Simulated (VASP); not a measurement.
# Ba (P4/mmm) in VASP: notebook

The runs below take Ba through single point, with PBEsol+D3(BJ).

All numbers are computed with VASP 6.6.1; they aren't measurements. Logs are shortened: lines on timing, memory, paths and dates and some standing lists are left out, and cuts for length are marked.

## Step 1: The cell of the first run

Symmetry: P4/mmm, No. 123, tetragonal system. Conventional cell: a = 3.932 Å, b = 3.932 Å, c = 3.544 Å, α = 90.00°, β = 90.00°, γ = 90.00°. Within 4.7 Å of Ba (site symmetry 4/mmm) lie 6 Ba at 3.54 to 3.93 Å.

## Step 2: Single point, PBEsol+D3(BJ)

INCAR

```
PREC     = Accurate       # precision mode
ENCUT    = 500            # plane-wave cutoff, eV
EDIFF    = 1E-6           # SCF threshold, eV
ISMEAR   = 0              # smearing method
SIGMA    = 0.1            # smearing width, eV
LREAL    = False          # projectors in reciprocal space
LASPH    = True           # aspherical terms in the spheres
NELM     = 120            # most SCF steps
ALGO     = Normal         # electronic algorithm
ISIF     = 2              # what is computed and relaxed
LWAVE    = False          # write WAVECAR
LCHARG   = False          # write CHGCAR
GGA      = PS             # functional
IVDW     = 12             # dispersion correction
NBANDS   = 11             # bands
GGA_COMPAT= False
```

KPOINTS

```
Automatic mesh
0
Gamma
  6 6 7
```

POSCAR

```
Ba
1.0
    3.9317970709      0.0000000000      0.0000000000
    0.0000000000      3.9317970709      0.0000000000
    0.0000000000      0.0000000000      3.5443780226
Ba
1
Direct
    0.5000000000      0.5000000000      0.5000000000
```

Potentials or basis: VASP PAW PBE potentials, release 64 (Ba_sv).

Command:

```console
> cat potpaw_PBE.64/Ba_sv/POTCAR > POTCAR
> mpirun -np 1 vasp_std > vasp.out
```

OUTCAR:

```text
PREC = Accurate
   ENCUT = 500
   EDIFF = 1E-6
   ISMEAR = 0
   LREAL = False
   LASPH = True
   NELM = 120
   ISIF = 2
   GGA = PS
   IVDW = 12
 IVDW          = 12

 ion  position               nearest neighbor table
   1  0.500  0.500  0.500-

  LATTYP: Found a simple tetragonal cell.
 ALAT       =     3.9317970709
 C/A-ratio  =     0.9014651465

  Lattice vectors:

 A1 = (   3.9317970709,   0.0000000000,   0.0000000000)
 A2 = (   0.0000000000,   3.9317970709,   0.0000000000)
 A3 = (   0.0000000000,   0.0000000000,   3.5443780226)

Analysis of symmetry for initial positions (statically):
=====================================================================
 Subroutine PRICEL returns:
 Original cell was already a primitive cell.

 Routine SETGRP: Setting up the symmetry group for a
 simple tetragonal supercell.

 Subroutine GETGRP returns: Found 16 space group operations
 (whereof 16 operations were pure point group operations)
 out of a pool of 16 trial point group operations.

The static configuration has the point symmetry D_4h.

Analysis of symmetry for dynamics (positions and initial velocities):
=====================================================================
 Subroutine PRICEL returns:
 Original cell was already a primitive cell.

 Routine SETGRP: Setting up the symmetry group for a
 simple tetragonal supercell.

 Subroutine GETGRP returns: Found 16 space group operations
 (whereof 16 operations were pure point group operations)
 out of a pool of 16 trial point group operations.

The dynamic configuration has the point symmetry D_4h.

 Subroutine INISYM returns: Found 16 space group operations
 (whereof 16 operations are pure point group operations),
 and found     1 'primitive' translations

----------------------------------------------------------------------------------------

                                     Primitive cell

  volume of cell :      54.7926

  direct lattice vectors                    reciprocal lattice vectors
     3.931797071  0.000000000  0.000000000     0.254336626  0.000000000  0.000000000
     0.000000000  3.931797071  0.000000000     0.000000000  0.254336626  0.000000000
     0.000000000  0.000000000  3.544378023     0.000000000  0.000000000  0.282136949

  length of vectors
     3.931797071  3.931797071  3.544378023     0.254336626  0.254336626  0.282136949

  position of ions in fractional coordinates (direct lattice)
[... 83 lines left out ...]
   ISIF   =      2    stress and relaxation
   ISYM   =      2    0-nonsym 1-usesym 2-fastsym
   POTIM  = 0.5000    time-step for ionic-motion
   TEBEG  =    0.0;   TEEND  =   0.0 temperature during run
   PSTRESS=    0.0 pullay stress
   NELECT =      10.0000    total number of electrons
   NUPDOWN=      -1.0000    fix difference up-down
   EMIN   =  10.00;   EMAX   =-10.00  energy-range for DOS
   EFERMI =   0.00;   METHOD = LEGACY
   ISMEAR =     0;   SIGMA  =   0.10  broadening in eV -4-tet -1-fermi 0-gaus
   EFERMI_NEDOS =   21; number of points for ismear=-14 and -15
   IALGO  =     38    algorithm
   IMIX   =      4    mixing-type and parameters
     AMIX     =   0.40;   BMIX     =  1.00
     AMIX_MAG =   1.60;   BMIX_MAG =  1.00
  volume/ion in A,a.u.               =      54.79       369.76
  Fermi-wavevector in a.u.,A,eV,Ry     =   0.928612  1.754821 11.732568  0.862319
  Thomas-Fermi vector in A             =   2.054807
   LORBIT       =      0    0 simple, 1 ext, 2 COOP (PROOUT), +10 PAW based schemes
   GGA     = PS    functional components
   LHFCALC =     F    Hartree Fock is set to
   AEXX    =    0.0000 exact exchange contribution
   IVDW    =    12    specifies the selected vdW correction
   LEPSILON=     F    determine dielectric tensor
   LRPA    =     F    only Hartree local field effects (RPA)
 non-spin polarized calculation
 Gauss-broadening in eV      SIGMA  =   0.10
  energy-cutoff  :      500.00
  volume of cell :       54.79
 maximum number of plane-waves:      1414
 NGX is ok and might be reduce to    30

 number of electron      10.0000001 magnetization

 Free energy of the ion-electron system (eV)
  ---------------------------------------------------
  ext. energy  EPLUGINS =         0.00000000
  ---------------------------------------------------
  free energy    TOTEN  =        -1.79912624 eV

  energy without entropy =       -1.79529397  energy(sigma->0) =       -1.79721011

 E-fermi :   1.9535     XC(G=0):  -7.9485

 val. band max:        1.9214550061   @ k =   0.1667   0.0000   0.0000
 cond. band min:       2.0025901522   @ k =   0.0000   0.0000   0.1429
 fundamental gap:      0.0811351462
 Fermi energy:         1.9534652649

 k-point     1 :       0.0000    0.0000    0.0000
  band No.  band energies     occupation
      1     -27.0853      2.00000
      2     -11.8710      2.00000
      3     -11.8710      2.00000
      4     -11.4645      2.00000
      5      -0.6566      2.00000
      6       1.8073      1.96133
      7       1.8489      1.86078
      8       6.8995      0.00000
      9       7.7907      0.00000
     10       7.7907      0.00000
     11       9.6771      0.00000
[... 309 lines left out ...]
 k-point    24 :       0.5000    0.0000    0.2857
  band No.  band energies     occupation
      1     -26.9074      2.00000
      2     -12.4834      2.00000
      3     -12.4282      2.00000
      4     -11.6898      2.00000
      5       1.4426      2.00000
      6       2.3048      0.00000
      7       4.7877      0.00000
      8       5.0368      0.00000
      9       5.5190      0.00000
     10       5.5660      0.00000
     11       8.8288      0.00000

 [... further k-points ...]

------------------------ aborting loop because EDIFF is reached ----------------------------------------

 Edisp (eV)   -0.29050

 E8    (eV) :    -0.2291

  FORCE on cell =-STRESS in cart. coord.  units (eV):
  Direction    XX          YY          ZZ          XY          YZ          ZX
  --------------------------------------------------------------------------------------
  -------------------------------------------------------------------------------------
  Total      -0.68918    -0.68918     0.83860     0.00000     0.00000     0.00000
  in kB     -20.15212   -20.15212    24.52119     0.00000     0.00000     0.00000
  external pressure =       -5.26 kB  Pullay stress =        0.00 kB

 VOLUME and BASIS-vectors are now :
 -----------------------------------------------------------------------------
  energy-cutoff  :      500.00
  volume of cell :       54.79
      direct lattice vectors                 reciprocal lattice vectors
     3.931797071  0.000000000  0.000000000     0.254336626  0.000000000  0.000000000
     0.000000000  3.931797071  0.000000000     0.000000000  0.254336626  0.000000000
     0.000000000  0.000000000  3.544378023     0.000000000  0.000000000  0.282136949

 POSITION                                       TOTAL-FORCE (eV/Angst)
 -----------------------------------------------------------------------------------
      1.96590      1.96590      1.77219         0.000000      0.000000      0.000000
 -----------------------------------------------------------------------------------
    total drift:                                0.000000      0.000000     -0.000000

  FREE ENERGIE OF THE ION-ELECTRON SYSTEM (eV)
  ---------------------------------------------------
  free  energy   TOTEN  =        -2.0896230247 eV

  energy  without entropy=       -2.0857907576  energy(sigma->0) =       -2.08770689
```

stdout:

```text
POSCAR found type information on POSCAR Ba
 POSCAR found :  1 types and       1 ions
 scaLAPACK will be used
 -----------------------------------------------------------------------------
|                                                                             |
|                                                                             |
|     You enforced a specific xc type in the INCAR file but a different       |
|     I HOPE YOU KNOW WHAT YOU ARE DOING!                                     |
|                                                                             |
 -----------------------------------------------------------------------------

 LDA part: xc-table for (Slater+PW92), standard interpolation
 POSCAR, INCAR and KPOINTS ok, starting setup
 FFT: planning ... GRIDC
 FFT: planning ... GRID_SOFT
 FFT: planning ... GRID
 WAVECAR not read
 entering main loop
```

Wall time 12 s (1 thread of Intel Xeon 8481C, shared host); peak memory 0.18 GiB.

What came out:

```yaml
Free_energy: -2.0896 eV
Pressure: -0.5 GPa
Band_gap_on_the_k_mesh: zero (bands 5 and 6 overlap by 0.49 eV)
Dispersion_energy_per_atom: -0.290 eV
```

Levels at points of the mesh, in eV from the Fermi level:
| k point | band 1 | band 2 | band 3 | band 4 | band 5 | band 6 | band 7 | band 8 | band 9 | band 10 |
| --- | --- | --- | --- | --- | --- | --- | --- | --- | --- | --- |
| (0.00, 0.00, 0.00) | -29.04 | -13.82 | -13.82 | -13.42 | -2.61 | -0.15 | -0.10 | 4.95 | 5.84 | 5.84 |
| (0.50, 0.00, 0.00) | -28.97 | -14.59 | -13.75 | -13.36 | -0.78 | 0.35 | 0.93 | 2.59 | 3.81 | 6.07 |
| (0.50, 0.50, 0.00) | -28.91 | -14.48 | -14.48 | -13.30 | -1.12 | 0.37 | 3.58 | 3.58 | 4.22 | 4.22 |

Caveat: the PAW data sets were made with another functional, which shifts forces and pressure a little; spin-orbit coupling is left out, which moves the levels of the heavy elements.

## Step 3: Single point, PBEsol+D3(BJ)

This run uses another cell than the first one, of 57.68 Å³/atom.

INCAR

```
  PREC = Accurate
  ENCUT = 500
  EDIFF = 1E-6
  ISMEAR = 0
  SIGMA = 0.1
  LREAL = F
  LASPH = T
  NELM = 120
  ALGO = Normal
  ISIF = 2
  LWAVE = F
  LCHARG = T
  GGA = PS
  IVDW = 12
  LELF = T
  LVHAR = T
  NBANDS = 11
  GGA_COMPAT = F
```

KPOINTS

```
regular mesh
0
Gamma
  6 6 7
```

POSCAR

```
Ba
1.0
    3.9996000000      0.0000000000      0.0000000000
    0.0000000000      3.9996000000      0.0000000000
    0.0000000000      0.0000000000      3.6055000000
Ba
1
Direct
    0.5000000000      0.5000000000      0.5000000000
```

Potentials or basis: VASP PAW PBE potentials, release 64 (Ba_sv).

Command:

```console
> cat potpaw_PBE.64/Ba_sv/POTCAR > POTCAR
> mpirun -np 1 vasp_std > vasp.out
```

Run time: 16 s. Hardware: 1 thread of Intel Xeon 8481C, shared host; peak memory 0.18 GiB.

Results (log left out):

* Free energy: -2.0766 eV
* Pressure: -0.9 GPa
* Band gap on the k mesh: zero (bands 5 and 6 overlap by 0.41 eV)
* Dispersion energy per atom: -0.276 eV

Stress tensor (GPa, compression positive):
```
-2.27  0.00  0.00
 0.00 -2.27  0.00
 0.00  0.00  1.83
```

Levels at points of the mesh, in eV from the Fermi level:
| k point | band 2 | band 3 | band 4 | band 5 | band 6 | band 7 | band 8 | band 9 |
| --- | --- | --- | --- | --- | --- | --- | --- | --- |
| (0.00, 0.00, 0.00) | -13.93 | -13.93 | -13.56 | -2.62 | -0.12 | -0.07 | 4.70 | 5.54 |
| (0.50, 0.00, 0.00) | -14.59 | -13.86 | -13.51 | -0.84 | 0.36 | 0.79 | 2.49 | 3.65 |
| (0.50, 0.50, 0.00) | -14.49 | -14.49 | -13.46 | -1.03 | 0.30 | 3.32 | 3.32 | 4.04 |

Caveat: the PAW data sets were made with another functional, which shifts forces and pressure a little; spin-orbit coupling is left out, which moves the levels of the heavy elements.

The gap in the log of VASP goes by the Fermi energy; the results here count the filled bands.